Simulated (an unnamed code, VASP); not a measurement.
**Two plane-wave programs on CdSi2**

```
CELL_PARAMETERS angstrom
3.52098 0.00000 0.00000
-1.76049 3.04926 0.00000
0.00000 0.00000 4.63722
ATOMIC_POSITIONS crystal
Cd 0.00000 0.00000 0.00000
Si 0.33333 0.66667 0.43200
Si 0.66667 0.33333 0.56800
```

Alike in both runs: task relaxation of cell and atoms; functional PBE; k mesh 6 × 6 × 4; occupations gaussian, width 0.1 eV; no spin polarisation.

|  | VASP | unnamed code |
| --- | --- | --- |
| version | VASP 6.6.1 | unnamed code |
| potentials or method | VASP PAW PBE potentials, release 64 (Cd, Si), cutoff 600 eV | scalar-relativistic, plane waves, PAW |
| valence electrons in the cell | 20 | 28 |

The unnamed code gave:

* gap on the k mesh at the Fermi level, each at its own relaxed structure (eV): none
* relaxed volume (Å³/atom): 20.43
* relaxed length of the cell vector where the two differ most in proportion (Å): 3.709

Which values does VASP return?

gap on the k mesh at the Fermi level, each at its own relaxed structure (eV): none; relaxed volume (Å³/atom): 20.58; relaxed length of the cell vector where the two differ most in proportion (Å): 3.719.

A gap of «none» marks a metal or a gap that the smearing closes. VASP's potentials hold 20 valence electrons a cell and the unnamed code's 28, so a difference there can come from the potentials and not from the codes.

Noted on VASP's run: the volume moved by over 15 %.
